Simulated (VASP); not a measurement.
# AlN (P6_3mc) in VASP: notebook

The runs below take AlN through relaxation of cell and atoms, single point, with PBEsol.

Everything below comes from runs of VASP 6.6.1. Logs are shortened: lines on timing, memory, paths and dates and some standing lists are left out, and cuts for length are marked.

## Step 1: The cell of the first run

The structure is hexagonal, space group P6_3mc (No. 186). Conventional cell: a = 3.106 Å, b = 3.106 Å, c = 5.004 Å, α = 90.00°, β = 90.00°, γ = 120.00°. Within 2.5 Å of Al (site symmetry 3m) lie 4 N at 1.88 to 1.90 Å. N (site symmetry 3m) has 4 Al at 1.88 to 1.90 Å within 2.5 Å.

## Step 2: Relaxation of cell and atoms, PBEsol

INCAR

```
SYSTEM = AlN
PREC     = Accurate       ! precision mode
ENCUT    = 600            ! plane-wave cutoff, eV
EDIFF    = 1E-6           ! SCF threshold, eV
ISMEAR   = 0              ! smearing method
SIGMA    = 0.02           ! smearing width, eV
LREAL    = .FALSE.        ! projectors in reciprocal space
LASPH    = .TRUE.         ! aspherical terms in the spheres
NELM     = 60             ! most SCF steps
ALGO     = Normal         ! electronic algorithm
ISIF     = 3              ! what is computed and relaxed
LWAVE    = .FALSE.        ! write WAVECAR
LCHARG   = .FALSE.        ! write CHGCAR
GGA      = PS             ! functional
IBRION   = 2              ! ionic algorithm
NSW      = 100            ! ionic steps
EDIFFG   = -0.005         ! ionic threshold
```

KPOINTS

```
regular mesh
0
G
  9 9 6
  0 0 0
```

POSCAR

```
AlN
1.0
    3.1056969700      0.0000000000      0.0000000000
   -1.5528484900      2.6896124800      0.0000000000
    0.0000000000      0.0000000000      5.0044531200
Al N
2 2
Direct
    0.3333333300      0.6666666700      0.0000000000
    0.6666666700      0.3333333300      0.5000000000
    0.3333333300      0.6666666700      0.3750000000
    0.6666666700      0.3333333300      0.8750000000
```

Potentials or basis: VASP PAW PBE potentials, release 64 (Al, N).

Command:

```bash
cat potpaw_PBE.64/Al/POTCAR potpaw_PBE.64/N/POTCAR > POTCAR
mpirun -np 1 vasp_std > vasp.out
```

OUTCAR:

```text
SYSTEM = AlN
   PREC = Accurate
   ENCUT = 600
   EDIFF = 1E-6
   ISMEAR = 0
   LREAL = .FALSE.
   LASPH = .TRUE.
   NELM = 60
   ISIF = 3
   GGA = PS
   IBRION = 2
   NSW = 100
   EDIFFG = -0.005

 ion  position               nearest neighbor table
   1  0.333  0.667  0.000-   3 1.88   4 1.90   4 1.90   4 1.90   2 3.08   2 3.08   2 3.08   2 3.08
                             2 3.08   2 3.08
   2  0.667  0.333  0.500-   4 1.88   3 1.90   3 1.90   3 1.90   1 3.08   1 3.08   1 3.08   1 3.08
                             1 3.08   1 3.08
   3  0.333  0.667  0.375-   1 1.88   2 1.90   2 1.90   2 1.90
   4  0.667  0.333  0.875-   2 1.88   1 1.90   1 1.90   1 1.90

  LATTYP: Found a hexagonal cell.
 ALAT       =     3.1056969700
 C/A-ratio  =     1.6113784340

  Lattice vectors:

 A1 = (   3.1056969700,   0.0000000000,   0.0000000000)
 A2 = (  -1.5528484900,   2.6896124800,   0.0000000000)
 A3 = (   0.0000000000,   0.0000000000,   5.0044531200)

Analysis of symmetry for initial positions (statically):
=====================================================================
 Subroutine PRICEL returns:
 Original cell was already a primitive cell.

 Routine SETGRP: Setting up the symmetry group for a
 hexagonal supercell.

 Subroutine GETGRP returns: Found 12 space group operations
 (whereof  6 operations were pure point group operations)
 out of a pool of 24 trial point group operations.

The static configuration has the point symmetry C_3v.
 The point group associated with its full space group is C_6v.

Analysis of symmetry for dynamics (positions and initial velocities):
=====================================================================
 Subroutine PRICEL returns:
 Original cell was already a primitive cell.

 Routine SETGRP: Setting up the symmetry group for a
 hexagonal supercell.

 Subroutine GETGRP returns: Found 12 space group operations
 (whereof  6 operations were pure point group operations)
 out of a pool of 24 trial point group operations.

The dynamic configuration has the point symmetry C_3v.
 The point group associated with its full space group is C_6v.

 Subroutine INISYM returns: Found 12 space group operations
 (whereof  6 operations are pure point group operations),
 and found     1 'primitive' translations

----------------------------------------------------------------------------------------

                                     Primitive cell

  volume of cell :      41.8028

  direct lattice vectors                    reciprocal lattice vectors
     3.105696970  0.000000000  0.000000000     0.321988916  0.185900387  0.000000000
    -1.552848490  2.689612480  0.000000000     0.000000000  0.371800773  0.000000000
     0.000000000  0.000000000  5.004453120     0.000000000  0.000000000  0.199822034

  length of vectors
     3.105696970  3.105696979  5.004453120     0.371800774  0.371800773  0.199822034

  position of ions in fractional coordinates (direct lattice)
     0.333333330  0.666666670  0.000000000
     0.666666670  0.333333330  0.500000000
     0.333333330  0.666666670  0.375000000
     0.666666670  0.333333330  0.875000000

  ion indices of the primitive-cell ions
   primitive index   ion index
                 1           1
                 2           2
                 3           3
                 4           4

----------------------------------------------------------------------------------------

 KPOINTS: regular mesh

Automatic generation of k-mesh.
 Grid dimensions read from file:
 generate k-points for:    9    9    6

 Generating k-lattice:

  Cartesian coordinates                     Fractional coordinates (reciprocal lattice)
     0.035776546  0.020655599  0.000000000     0.111111111  0.000000000  0.000000000
     0.000000000  0.041311197  0.000000000     0.000000000  0.111111111  0.000000000
     0.000000000  0.000000000  0.033303672     0.000000000  0.000000000  0.166666667

  Length of vectors
     0.041311197  0.041311197  0.033303672

  Shift w.r.t. Gamma in fractional coordinates (k-lattice)
     0.000000000  0.000000000  0.000000000

 Subroutine IBZKPT returns following result:
 ===========================================

 Found     48 irreducible k-points:

 Following reciprocal coordinates:
            Coordinates               Weight
  0.000000  0.000000  0.000000      1.000000
  0.111111  0.000000  0.000000      6.000000
  0.222222  0.000000  0.000000      6.000000
  0.333333  0.000000  0.000000      6.000000
  0.444444  0.000000  0.000000      6.000000
  0.111111  0.111111  0.000000      6.000000
[... 16 lines left out ...]
  0.333333  0.222222  0.166667     24.000000
  0.333333  0.333333  0.166667      4.000000
 [... further k-points ...]
   k-points           NKPTS =     48   k-points in BZ     NKDIM =     48   number of bands    NBANDS=     12
   number of dos      NEDOS =    301   number of ions     NIONS =      4
   total plane-waves  NPLWV =  31360
   dimension x,y,z NGX =    28 NGY =   28 NGZ =   40
   dimension x,y,z NGXF=    56 NGYF=   56 NGZF=   80
   ions per type =               2   2
   NGX,Y,Z   is equivalent  to a cutoff of  14.99, 14.99, 13.29 a.u.
   NGXF,Y,Z  is equivalent  to a cutoff of  29.98, 29.98, 26.58 a.u.
 SYSTEM =  AlN
   PREC   = accura    normal or accurate (medium, high low for compatibility)
   ISTART =      0    job   : 0-new  1-cont  2-samecut
   ICHARG =      2    charge: 1-file 2-atom 10-const
   ISPIN  =      1    spin polarized calculation?
   LNONCOLLINEAR =      F non collinear calculations
   LSORBIT =      F    spin-orbit coupling
   LASPH  =      T    aspherical Exc in radial PAW
   ENCUT  =  600.0 eV  44.10 Ry    6.64 a.u.   6.20  6.20 10.00*2*pi/ulx,y,z
   NELM   =     60;   NELMIN=  2; NELMDL= -5     # of ELM steps
   EDIFF  = 0.1E-05   stopping-criterion for ELM
   LREAL  =      F    real-space projection
   EDIFFG = -.5E-02   stopping-criterion for IOM
   NSW    =    100    number of steps for IOM
   IBRION =      2    ionic relax: 0-MD 1-quasi-New 2-CG
   NFREE  =      1    steps in history (QN), initial steepest desc. (CG)
   ISIF   =      3    stress and relaxation
   ISYM   =      2    0-nonsym 1-usesym 2-fastsym
   POTIM  = 0.5000    time-step for ionic-motion
   TEBEG  =    0.0;   TEEND  =   0.0 temperature during run
   PSTRESS=    0.0 pullay stress
   NELECT =      16.0000    total number of electrons
   NUPDOWN=      -1.0000    fix difference up-down
   EMIN   =  10.00;   EMAX   =-10.00  energy-range for DOS
   EFERMI =   0.00;   METHOD = LEGACY
   ISMEAR =     0;   SIGMA  =   0.02  broadening in eV -4-tet -1-fermi 0-gaus
   EFERMI_NEDOS =   21; number of points for ismear=-14 and -15
   IALGO  =     38    algorithm
   IMIX   =      4    mixing-type and parameters
     AMIX     =   0.40;   BMIX     =  1.00
     AMIX_MAG =   1.60;   BMIX_MAG =  1.00
  volume/ion in A,a.u.               =      10.45        70.52
  Fermi-wavevector in a.u.,A,eV,Ry     =   1.188629  2.246183 19.222843  1.412839
  Thomas-Fermi vector in A             =   2.324754
   LORBIT       =      0    0 simple, 1 ext, 2 COOP (PROOUT), +10 PAW based schemes
   GGA     = PS    functional components
   LHFCALC =     F    Hartree Fock is set to
   AEXX    =    0.0000 exact exchange contribution
   IVDW    =     0    specifies the selected vdW correction
   LEPSILON=     F    determine dielectric tensor
   LRPA    =     F    only Hartree local field effects (RPA)
 conjugate gradient relaxation of ions
 non-spin polarized calculation
 Gauss-broadening in eV      SIGMA  =   0.02
  energy-cutoff  :      600.00
  volume of cell :       41.80
 maximum number of plane-waves:      1412
 NGX is ok and might be reduce to    28
   NGX = 13   NGY = 13   NGZ = 19

--------------------------------------- Ionic step        1  -------------------------------------------

 number of electron      16.0000003 magnetization

 Free energy of the ion-electron system (eV)
  ---------------------------------------------------
  ext. energy  EPLUGINS =         0.00000000
  ---------------------------------------------------
  free energy    TOTEN  =       -31.30367840 eV

  energy without entropy =      -31.30367840  energy(sigma->0) =      -31.30367840

------------------------ aborting loop because EDIFF is reached ----------------------------------------

  FORCE on cell =-STRESS in cart. coord.  units (eV):
  Direction    XX          YY          ZZ          XY          YZ          ZX
  --------------------------------------------------------------------------------------
  -------------------------------------------------------------------------------------
  Total       -0.1372778     -0.1372778      0.4437803      0.0000000      0.0000000      0.0000000
  in kB       -5.2614520     -5.2614520     17.0087794      0.0000000      0.0000000      0.0000000
  external PRESSURE =       2.1619585 kB  Pullay stress =       0.0000000 kB
[... 251 lines left out ...]
  energy  without entropy=      -31.3156553333  energy(sigma->0) =      -31.31565533

--------------------------------------- Ionic step        8  -------------------------------------------

 number of electron      16.0000001 magnetization

 Free energy of the ion-electron system (eV)
  ---------------------------------------------------
  ext. energy  EPLUGINS =         0.00000000
  ---------------------------------------------------
  free energy    TOTEN  =       -31.31566616 eV

  energy without entropy =      -31.31566616  energy(sigma->0) =      -31.31566616

 E-fermi :   6.2010     XC(G=0): -11.1029

 val. band max:        6.0587466550   @ k =   0.0000   0.0000   0.0000
 cond. band min:      10.1765535606   @ k =   0.0000   0.0000   0.0000
 fundamental gap:      4.1178069056
 Fermi energy:         6.2010268347

 k-point     1 :       0.0000    0.0000    0.0000
  band No.  band energies     occupation
      1      -9.1087      2.00000
      2      -6.9263      2.00000
      3       0.0044      2.00000
      4       5.1793      2.00000
      5       5.1793      2.00000
      6       5.8339      2.00000
      7       5.8339      2.00000
      8       6.0587      2.00000
      9      10.1766      0.00000
     10      12.6109      0.00000
     11      16.5568      0.00000
     12      17.0813      0.00000
[... 331 lines left out ...]
 k-point    24 :       0.3333    0.3333    0.1667
  band No.  band energies     occupation
      1      -6.5607      2.00000
      2      -6.5607      2.00000
      3       1.2866      2.00000
      4       1.8476      2.00000
      5       1.8476      2.00000
      6       3.3266      2.00000
      7       4.1630      2.00000
      8       4.1630      2.00000
      9      11.3532      0.00000
     10      14.2223      0.00000
     11      15.0603      0.00000
     12      15.0603      0.00000

 [... further k-points ...]
[... 5 lines left out ...]
  --------------------------------------------------------------------------------------
  -------------------------------------------------------------------------------------
  Total        0.0003892      0.0003892     -0.0018391     -0.0000000      0.0000000     -0.0000000
  in kB        0.0149152      0.0149152     -0.0704701     -0.0000000      0.0000000     -0.0000000
  external PRESSURE =      -0.0135466 kB  Pullay stress =       0.0000000 kB
[... 19 lines left out ...]
  FREE ENERGIE OF THE ION-ELECTRON SYSTEM (eV)
  ---------------------------------------------------
  free  energy   TOTEN  =       -31.3156661644 eV

  energy  without entropy=      -31.3156661644  energy(sigma->0) =      -31.31566616

 reached required accuracy - stopping structural energy minimisation
```

Run time: 44 s. Hardware: 1 thread of Intel Xeon 6975P-C (Granite Rapids), shared host; peak memory 0.18 GiB.

Results:

* Free energy: -31.3157 eV
* Relaxed volume: 10.45 Å³/atom
* Relaxed cell: a = 3.113 Å, b = 3.113 Å, c = 4.982 Å, α = 90.00°, β = 90.00°, γ = 120.00°
* Space group after relaxing (to 0.05 Å): P6_3mc (No. 186)
* Energy gained by relaxing: 3.0 meV/atom
* Ionic steps: 8
* Pressure after relaxing: 0.0 GPa
* Band gap on the k mesh: 4.12 eV, direct

Step by step:
| step | energy change (eV) | largest force (eV/Å) | pressure (GPa) | volume (Å³) |
| --- | --- | --- | --- | --- |
| 1 | 0.0000 | 0.3905 | 0.22 | 41.80 |
| 2 | -0.0045 | 0.1874 | -0.17 | 41.89 |
| 3 | -0.0091 | 0.0418 | -0.05 | 41.85 |
| 4 | -0.0115 | 0.0194 | -0.09 | 41.84 |
| 5 | -0.0120 | 0.0075 | -0.11 | 41.84 |
| 6 | -0.0120 | 0.0067 | -0.11 | 41.84 |
| 7 | -0.0120 | 0.0058 | 0.10 | 41.79 |
| 8 | -0.0120 | 0.0002 | 0.00 | 41.81 |

Final structure:
```xyz
4
Lattice="3.1130 0.0000 0.0000 -1.5565 2.6960 0.0000 0.0000 0.0000 4.9820" Properties=species:S:1:pos:R:3 pbc="T T T"
Al    0.0000    1.7973    4.9646
Al    1.5565    0.8987    2.4736
N     0.0000    1.7973    1.8857
N     1.5565    0.8987    4.3767
```

Caveat: the PAW data sets were made with another functional, which shifts forces and pressure a little.

## Step 3: Single point, PBEsol

INCAR

```
SYSTEM = AlN
ALGO     = Normal         ! electronic algorithm
EDIFF    = 1E-6           ! SCF threshold, eV
ENCUT    = 520            ! plane-wave cutoff, eV
GGA      = PS             ! functional
ISIF     = 2              ! what is computed and relaxed
ISMEAR   = 0              ! smearing method
LASPH    = .TRUE.         ! aspherical terms in the spheres
LCHARG   = .FALSE.        ! write CHGCAR
LREAL    = .FALSE.        ! projectors in reciprocal space
LWAVE    = .FALSE.        ! write WAVECAR
NBANDS   = 16             ! bands
NELM     = 100            ! most SCF steps
PREC     = Accurate       ! precision mode
SIGMA    = 0.02           ! smearing width, eV
```

KPOINTS

```
k-points
0
G
  6 6 4
  0 0 0
```

POSCAR

```
AlN
1.0
    3.1138306911      0.0000000029      0.0000000000
   -1.5569153480      2.6966564801      0.0000000000
    0.0000000000      0.0000000000      4.9835578883
Al N
2 2
Direct
    0.3333333333      0.6666666667     -0.0034967538
    0.6666666667      0.3333333333      0.4965032462
    0.3333333333      0.6666666667      0.3784967538
    0.6666666667      0.3333333333      0.8784967538
```

Potentials or basis: VASP PAW PBE potentials, release 64 (Al, N).

Command:

```bash
cat potpaw_PBE.64/Al/POTCAR potpaw_PBE.64/N/POTCAR > POTCAR
mpirun -np 1 vasp_std > vasp.out
```

Run time: 29 s. Hardware: 1 thread of AMD EPYC 7R13, shared host; peak memory 0.12 GiB.

It converged, with:

* Free energy: -31.3110 eV
* Pressure: 0.0 GPa
* Band gap on the k mesh: 4.11 eV, direct

Levels at points of the mesh, in eV from the valence-band top:
| k point | band 4 | band 5 | band 6 | band 7 | band 8 | band 9 | band 10 | band 11 | band 12 | band 13 |
| --- | --- | --- | --- | --- | --- | --- | --- | --- | --- | --- |
| (0.00, 0.00, 0.00) | -0.88 | -0.88 | -0.22 | -0.22 | 0.00 | 4.11 | 6.55 | 10.49 | 11.02 | 11.02 |
| (0.50, 0.00, 0.00) | -4.20 | -3.38 | -2.11 | -1.81 | -0.70 | 5.66 | 5.67 | 8.07 | 10.15 | 10.78 |
| (0.00, 0.00, 0.50) | -3.36 | -0.56 | -0.56 | -0.56 | -0.56 | 6.36 | 6.36 | 10.20 | 10.20 | 11.34 |
| (0.50, 0.00, 0.50) | -5.65 | -1.49 | -1.49 | -1.38 | -1.38 | 5.17 | 5.17 | 9.12 | 9.12 | 11.71 |

Caveat: the PAW data sets were made with another functional, which shifts forces and pressure a little.

## Step 4: Single point, PBEsol

INCAR

```
SYSTEM = AlN
ALGO     = Normal         ! electronic algorithm
EDIFF    = 1E-7           ! SCF threshold, eV
ENCUT    = 520            ! plane-wave cutoff, eV
GGA      = PS             ! functional
ISIF     = 2              ! what is computed and relaxed
ISMEAR   = 0              ! smearing method
LASPH    = .True.         ! aspherical terms in the spheres
LCHARG   = .False.        ! write CHGCAR
LREAL    = .False.        ! projectors in reciprocal space
LWAVE    = .False.        ! write WAVECAR
NBANDS   = 16             ! bands
NELM     = 60             ! most SCF steps
PREC     = Accurate       ! precision mode
SIGMA    = 0.02           ! smearing width, eV
```

KPOINTS

```
k-points
0
Gamma
  9 9 6
  0 0 0
```

POSCAR is that of step 3.

Command:

```bash
cat potpaw_PBE.64/Al/POTCAR potpaw_PBE.64/N/POTCAR > POTCAR
mpirun -np 1 vasp_std > vasp.out
```

Run time: 64 s. Hardware: 1 thread of AMD EPYC 7R13, shared host; peak memory 0.14 GiB.

It converged, with:

* Free energy: -31.3124 eV
* Pressure: 0.0 GPa
* Band gap on the k mesh: 4.11 eV, direct

Levels at points of the mesh, in eV from the valence-band top:
| k point | band 5 | band 6 | band 7 | band 8 | band 9 | band 10 | band 11 | band 12 |
| --- | --- | --- | --- | --- | --- | --- | --- | --- |
| (0.00, 0.00, 0.00) | -0.88 | -0.22 | -0.22 | 0.00 | 4.11 | 6.55 | 10.49 | 11.02 |
| (0.00, 0.00, 0.50) | -0.56 | -0.56 | -0.56 | -0.56 | 6.36 | 6.36 | 10.20 | 10.20 |

Caveat: the PAW data sets were made with another functional, which shifts forces and pressure a little.

[end of part 1 of 2]
